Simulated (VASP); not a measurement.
Here is a VASP 6.6.1 calculation.

File INCAR:

```
ALGO = Normal ; EDIFF = 1E-6
ENCUT = 520 ; GGA = PE
ISIF = 2 ; ISMEAR = 0
LASPH = T ; LCHARG = F
LREAL = F ; LWAVE = F
NBANDS = 26 ; NELM = 60
PREC = Accurate ; SIGMA = 0.01
```

The input KPOINTS:

```
k-points
0
Gamma
  12 12 4
```

POSCAR

```
ZnO
1.0
    3.2493080000      0.0000000000      0.0000000000
   -1.6246540000      2.8139830000      0.0000000000
    0.0000000000      0.0000000000      5.2057090000
Zn O
2 2
Direct
    0.3333333333      0.6666666667      0.5000000000
    0.6051150994      0.3333333333      0.0000000000
    0.6666666667      0.3333333333      0.3790100000
    0.3333333333      0.6666666667      0.8790100000
```

Potentials or basis: VASP PAW PBE potentials, release 64 (Zn, O).

Run with:

```sh
$ cat potpaw_PBE.64/Zn/POTCAR potpaw_PBE.64/O/POTCAR > POTCAR
$ mpirun -np 1 vasp_std > vasp.out
```

Question: Predict the pressure.

Answer: 7.7 GPa.

Question: Predict the band gap on the k mesh.

Answer: 0.83 eV.

Question: Estimate the largest force.

Answer: 1.890 eV/Å.

Forces on the atoms (eV/Å):
```
Zn  -0.063  0.016 -0.076
Zn   1.719 -0.685  0.386
O    0.007 -0.026 -0.006
O   -1.663  0.694 -0.303
```

Caveat: the cell stands under pressure; forces of over 1 eV/Å act on the atoms, so gaps and moduli don't describe the material at rest. As with any semilocal functional, this PBE gap is likely too small.

The PBE single point behind this (4 atoms in its input) took 7.6 min on one MPI rank of virtual AMD Turin. The host was shared with other jobs, which can slow a run.
